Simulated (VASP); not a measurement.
# Al2Pt in VASP: single point with PBE

Aim: the single point of Al2Pt with PBE.

All numbers are computed with VASP 6.6.1; they aren't measurements. Logs are shortened: lines on timing, memory, paths and dates and some standing lists are left out, and cuts for length are marked.

**1. The cell of the first run**

The cell holds a slab with vacuum, 12 atoms: a = 4.179 Å, b = 4.179 Å, c = 30.343 Å, α = 90.00°, β = 90.00°, γ = 90.00°.

**2. Single point, PBE**

Contents of INCAR:

```
ALGO = Normal
DIPOL = 0.5 0.5 0.493
EDIFF = 1E-6
ENCUT = 520
GGA = PE
IDIPOL = 3
ISIF = 2
ISMEAR = 0
LASPH = T
LCHARG = F
LDIPOL = T
LREAL = F
LWAVE = F
NBANDS = 44
NELM = 60
PREC = Accurate
SIGMA = 0.1
```

Contents of KPOINTS:

```
k-points
0
Gamma
  14 14 1
```

Contents of POSCAR:

```
Al2Pt
1.0
    4.1790010800      0.0000000000      0.0000000000
    0.0000000000      4.1790010800      0.0000000000
    0.0000000000      0.0000000000     30.3425002208
Al Pt
8 4
Direct
    0.5000000000      0.0000000000      0.3295707317
    0.0000000000      0.5000000000      0.3295707317
    0.0000000000      0.5000000000      0.4269588864
    0.5000000000      0.0000000000      0.4269588864
    0.5000000000      0.0000000000      0.5262676416
    0.0000000000      0.5000000000      0.5262676416
    0.0000000000      0.5000000000      0.6248506609
    0.5000000000      0.0000000000      0.6248506609
    0.5000000000      0.5000000000      0.3782648137
    0.0000000000      0.0000000000      0.4756529590
    0.5000000000      0.5000000000      0.5766893720
    0.0000000000      0.0000000000      0.6693726349
```

Potentials or basis: VASP PAW PBE potentials, release 64 (Al, Pt).

Launch:

```
$ cat potpaw_PBE.64/Al/POTCAR potpaw_PBE.64/Pt/POTCAR > POTCAR
$ mpirun -np 1 vasp_std > vasp.out
```

OUTCAR:

```text
EDIFF = 1E-6
   ENCUT = 520
   GGA = PE
   ISIF = 2
   ISMEAR = 0
   LASPH = T
   LREAL = F
   NELM = 60
   PREC = Accurate

 ion  position               nearest neighbor table
   1  0.500  0.000  0.330-   9 2.56   9 2.56   2 2.96   2 2.96   2 2.96   2 2.96   4 2.96
   2  0.000  0.500  0.330-   9 2.56   9 2.56   1 2.96   1 2.96   1 2.96   1 2.96   3 2.96
   3  0.000  0.500  0.427-  10 2.56  10 2.56   9 2.56   9 2.56   4 2.96   4 2.96   4 2.96   4 2.96
                             2 2.96   6 3.01
   4  0.500  0.000  0.427-  10 2.56  10 2.56   9 2.56   9 2.56   3 2.96   3 2.96   3 2.96   3 2.96
                             1 2.96   5 3.01
   5  0.500  0.000  0.526-  11 2.59  11 2.59  10 2.59  10 2.59   6 2.96   6 2.96   6 2.96   6 2.96
                             8 2.99   4 3.01
   6  0.000  0.500  0.526-  11 2.59  11 2.59  10 2.59  10 2.59   5 2.96   5 2.96   5 2.96   5 2.96
                             7 2.99   3 3.01
   7  0.000  0.500  0.625-  12 2.49  12 2.49  11 2.55  11 2.55   8 2.96   8 2.96   8 2.96   8 2.96
                             6 2.99
   8  0.500  0.000  0.625-  12 2.49  12 2.49  11 2.55  11 2.55   7 2.96   7 2.96   7 2.96   7 2.96
                             5 2.99
   9  0.500  0.500  0.378-   3 2.56   4 2.56   4 2.56   3 2.56   1 2.56   1 2.56   2 2.56   2 2.56

  10  0.000  0.000  0.476-   3 2.56   4 2.56   3 2.56   4 2.56   5 2.59   6 2.59   6 2.59   5 2.59

  11  0.500  0.500  0.577-   7 2.55   8 2.55   8 2.55   7 2.55   5 2.59   5 2.59   6 2.59   6 2.59

  12  0.000  0.000  0.669-   7 2.49   8 2.49   7 2.49   8 2.49

  LATTYP: Found a simple tetragonal cell.
 ALAT       =     4.1790010800
 C/A-ratio  =     7.2607064798

  Lattice vectors:

 A1 = (   4.1790010800,   0.0000000000,   0.0000000000)
 A2 = (   0.0000000000,   4.1790010800,   0.0000000000)
 A3 = (   0.0000000000,   0.0000000000,  30.3425002208)

Analysis of symmetry for initial positions (statically):
=====================================================================
 Subroutine PRICEL returns:
 Original cell was already a primitive cell.

 Routine SETGRP: Setting up the symmetry group for a
 simple tetragonal supercell.

 Subroutine GETGRP returns: Found  8 space group operations
 (whereof  8 operations were pure point group operations)
 out of a pool of 16 trial point group operations.

The static configuration has the point symmetry C_4v.

Analysis of symmetry for dynamics (positions and initial velocities):
=====================================================================
 Subroutine PRICEL returns:
 Original cell was already a primitive cell.

 Routine SETGRP: Setting up the symmetry group for a
 simple tetragonal supercell.

 Subroutine GETGRP returns: Found  8 space group operations
 (whereof  8 operations were pure point group operations)
 out of a pool of 16 trial point group operations.

The dynamic configuration has the point symmetry C_4v.

 Subroutine INISYM returns: Found  8 space group operations
 (whereof  8 operations are pure point group operations),
 and found     1 'primitive' translations

----------------------------------------------------------------------------------------

                                     Primitive cell

  volume of cell :     529.9029

  direct lattice vectors                    reciprocal lattice vectors
     4.179001080  0.000000000  0.000000000     0.239291635  0.000000000  0.000000000
     0.000000000  4.179001080  0.000000000     0.000000000  0.239291635  0.000000000
     0.000000000  0.000000000 30.342500221     0.000000000  0.000000000  0.032957073

  length of vectors
     4.179001080  4.179001080 30.342500221     0.239291635  0.239291635  0.032957073

  position of ions in fractional coordinates (direct lattice)
     0.500000000  0.000000000  0.329570732
     0.000000000  0.500000000  0.329570732
     0.000000000  0.500000000  0.426958886
     0.500000000  0.000000000  0.426958886
     0.500000000  0.000000000  0.526267642
     0.000000000  0.500000000  0.526267642
     0.000000000  0.500000000  0.624850661
     0.500000000  0.000000000  0.624850661
     0.500000000  0.500000000  0.378264814
     0.000000000  0.000000000  0.475652959
     0.500000000  0.500000000  0.576689372
     0.000000000  0.000000000  0.669372635

  ion indices of the primitive-cell ions
   primitive index   ion index
[... 30 lines left out ...]

  Shift w.r.t. Gamma in fractional coordinates (k-lattice)
     0.000000000  0.000000000  0.000000000

 Subroutine IBZKPT returns following result:
 ===========================================

 Found     36 irreducible k-points:

 Following reciprocal coordinates:
            Coordinates               Weight
  0.000000  0.000000  0.000000      1.000000
  0.071429  0.000000  0.000000      4.000000
  0.142857  0.000000  0.000000      4.000000
  0.214286  0.000000  0.000000      4.000000
  0.285714  0.000000  0.000000      4.000000
  0.357143  0.000000  0.000000      4.000000
[... 16 lines left out ...]
  0.285714  0.214286  0.000000      8.000000
  0.357143  0.214286  0.000000      8.000000
 [... further k-points ...]
   k-points           NKPTS =     36   k-points in BZ     NKDIM =     36   number of bands    NBANDS=     44
   number of dos      NEDOS =    301   number of ions     NIONS =     12
   total plane-waves  NPLWV = 245760
   dimension x,y,z NGX =    32 NGY =   32 NGZ =  240
   dimension x,y,z NGXF=    64 NGYF=   64 NGZF=  480
   ions per type =               8   4
   NGX,Y,Z   is equivalent  to a cutoff of  12.73, 12.73, 13.15 a.u.
   NGXF,Y,Z  is equivalent  to a cutoff of  25.46, 25.46, 26.30 a.u.
 SYSTEM =  unknown system
   PREC   = accura    normal or accurate (medium, high low for compatibility)
   ISTART =      0    job   : 0-new  1-cont  2-samecut
   ICHARG =      2    charge: 1-file 2-atom 10-const
   ISPIN  =      1    spin polarized calculation?
   LNONCOLLINEAR =      F non collinear calculations
   LSORBIT =      F    spin-orbit coupling
   LASPH  =      T    aspherical Exc in radial PAW
   ENCUT  =  520.0 eV  38.22 Ry    6.18 a.u.   7.77  7.77 56.42*2*pi/ulx,y,z
   NELM   =     60;   NELMIN=  2; NELMDL= -5     # of ELM steps
   EDIFF  = 0.1E-05   stopping-criterion for ELM
   LREAL  =      F    real-space projection
   EDIFFG = 0.1E-04   stopping-criterion for IOM
   NSW    =      0    number of steps for IOM
   IBRION =     -1    ionic relax: 0-MD 1-quasi-New 2-CG
   NFREE  =      0    steps in history (QN), initial steepest desc. (CG)
   ISIF   =      2    stress and relaxation
   ISYM   =      2    0-nonsym 1-usesym 2-fastsym
   POTIM  = 0.5000    time-step for ionic-motion
   TEBEG  =    0.0;   TEEND  =   0.0 temperature during run
   PSTRESS=    0.0 pullay stress
   NELECT =      64.0000    total number of electrons
   NUPDOWN=      -1.0000    fix difference up-down
   EMIN   =  10.00;   EMAX   =-10.00  energy-range for DOS
   EFERMI =   0.00;   METHOD = LEGACY
   ISMEAR =     0;   SIGMA  =   0.10  broadening in eV -4-tet -1-fermi 0-gaus
   EFERMI_NEDOS =   21; number of points for ismear=-14 and -15
   IALGO  =     38    algorithm
   IMIX   =      4    mixing-type and parameters
     AMIX     =   0.40;   BMIX     =  1.00
     AMIX_MAG =   1.60;   BMIX_MAG =  1.00
  volume/ion in A,a.u.               =      44.16       298.00
  Fermi-wavevector in a.u.,A,eV,Ry     =   0.809225  1.529214  8.909712  0.654845
  Thomas-Fermi vector in A             =   1.918177
   LORBIT       =      0    0 simple, 1 ext, 2 COOP (PROOUT), +10 PAW based schemes
   GGA     = PE    functional components
   LHFCALC =     F    Hartree Fock is set to
   AEXX    =    0.0000 exact exchange contribution
   IVDW    =     0    specifies the selected vdW correction
   LEPSILON=     F    determine dielectric tensor
   LRPA    =     F    only Hartree local field effects (RPA)
 non-spin polarized calculation
 Gauss-broadening in eV      SIGMA  =   0.10
  energy-cutoff  :      520.00
  volume of cell :      529.90
 maximum number of plane-waves:     14308
 NGX is ok and might be reduce to    32

 dipolmoment           0.000000      0.000000     -0.126182 electrons x Angstroem

 number of electron      64.0000003 magnetization

 dipolmoment           0.000000      0.000000      0.028176 electrons x Angstroem

 Free energy of the ion-electron system (eV)
  ---------------------------------------------------
  ext. energy  EPLUGINS =         0.00000000
  ---------------------------------------------------
  free energy    TOTEN  =       -61.26542047 eV

  energy without entropy =      -61.23366828  energy(sigma->0) =      -61.24954437

 E-fermi :   0.5434     XC(G=0):  -4.8522

 val. band max:        0.5276273792   @ k =   0.5000   0.5000   0.0000
 cond. band min:       0.5439769509   @ k =   0.1429   0.1429   0.0000
 fundamental gap:      0.0163495717
 Fermi energy:         0.5433964008

 k-point     1 :       0.0000    0.0000    0.0000
  band No.  band energies     occupation
      1      -9.3906      2.00000
      2      -8.7904      2.00000
      3      -7.6191      2.00000
      4      -6.1208      2.00000
      5      -5.3866      2.00000
      6      -5.1346      2.00000
[... 1117 lines left out ...]
     43       4.9340      0.00000
     44       5.4604      0.00000

 [... further k-points ...]

------------------------ aborting loop because EDIFF is reached ----------------------------------------

 vacuum level on the upper side and lower side of the slab       (xc-potential included)        -0.058        -0.345

  FORCE on cell =-STRESS in cart. coord.  units (eV):
  Direction    XX          YY          ZZ          XY          YZ          ZX
  --------------------------------------------------------------------------------------
  -------------------------------------------------------------------------------------
  Total       -2.0654011     -2.0654011     -0.6435100      0.0000000      0.0000000     -0.0000000
  in kB       -6.2448016     -6.2448016     -1.9456717      0.0000000      0.0000000     -0.0000000
  external PRESSURE =      -4.8117583 kB  Pullay stress =       0.0000000 kB

 VOLUME and BASIS-vectors are now :
 -----------------------------------------------------------------------------
  energy-cutoff  :      520.00
  volume of cell :      529.90
      direct lattice vectors                 reciprocal lattice vectors
     4.179001080  0.000000000  0.000000000     0.239291635  0.000000000  0.000000000
     0.000000000  4.179001080  0.000000000     0.000000000  0.239291635  0.000000000
     0.000000000  0.000000000 30.342500221     0.000000000  0.000000000  0.032957073

 POSITION                                       TOTAL-FORCE (eV/Angst)
 -----------------------------------------------------------------------------------
      2.08950      0.00000     10.00000        -0.000000     -0.000000      0.236337
      0.00000      2.08950     10.00000         0.000000     -0.000000      0.236337
      0.00000      2.08950     12.95500        -0.000000     -0.000000      0.166177
      2.08950      0.00000     12.95500        -0.000000     -0.000000      0.166177
      2.08950      0.00000     15.96828         0.000000     -0.000000     -0.064456
      0.00000      2.08950     15.96828         0.000000     -0.000000     -0.064456
      0.00000      2.08950     18.95953         0.000000     -0.000000      0.016654
      2.08950      0.00000     18.95953         0.000000     -0.000000      0.016654
      2.08950      2.08950     11.47750         0.000000      0.000000     -0.944978
      0.00000      0.00000     14.43250         0.000000     -0.000000      0.423105
      2.08950      2.08950     17.49820         0.000000     -0.000000     -0.125951
      0.00000      0.00000     20.31044        -0.000000     -0.000000     -0.061601
 -----------------------------------------------------------------------------------
    total drift:                                0.000000      0.000000      0.000158

  FREE ENERGIE OF THE ION-ELECTRON SYSTEM (eV)
  ---------------------------------------------------
  free  energy   TOTEN  =       -61.2654204676 eV

  energy  without entropy=      -61.2336682762  energy(sigma->0) =      -61.24954437

 vacuum level on the upper side and lower side of the slab         4.768         4.489
```

Run time: 52 min. Hardware: 1 thread of Intel Xeon 8259CL, shared host; peak memory 0.95 GiB.

What came out:

```yaml
Free_energy: -61.2654 eV
Largest_force: 0.945 eV/Å
Band_gap_on_the_k_mesh: zero (bands 32 and 33 overlap by 2.61 eV)
```

Forces in eV/Å, atoms in the order of the input:
```
Al   0.000  0.000  0.236
Al   0.000  0.000  0.236
Al   0.000  0.000  0.166
Al   0.000  0.000  0.166
Al   0.000  0.000 -0.064
Al   0.000  0.000 -0.064
Al   0.000  0.000  0.017
Al   0.000  0.000  0.017
Pt   0.000  0.000 -0.945
Pt   0.000  0.000  0.423
Pt   0.000  0.000 -0.126
Pt   0.000  0.000 -0.062
```

Levels at points of the mesh, in eV from the Fermi level:
| k point | band 27 | band 28 | band 29 | band 30 | band 31 | band 32 | band 33 | band 34 | band 35 | band 36 |
| --- | --- | --- | --- | --- | --- | --- | --- | --- | --- | --- |
| (0.00, 0.00, 0.00) | -1.17 | -1.17 | -0.04 | -0.04 | -0.02 | 1.54 | 1.54 | 1.65 | 1.70 | 2.76 |
| (0.50, 0.00, 0.00) | -2.37 | -2.16 | -1.38 | -1.31 | 0.03 | 0.84 | 0.87 | 1.23 | 1.27 | 1.83 |
| (0.50, 0.50, 0.00) | -2.77 | -2.40 | -2.07 | -2.07 | -1.76 | -1.50 | -1.06 | -0.92 | -0.27 | -0.27 |

Caveat: spin-orbit coupling is left out, which moves the levels of the heavy elements.
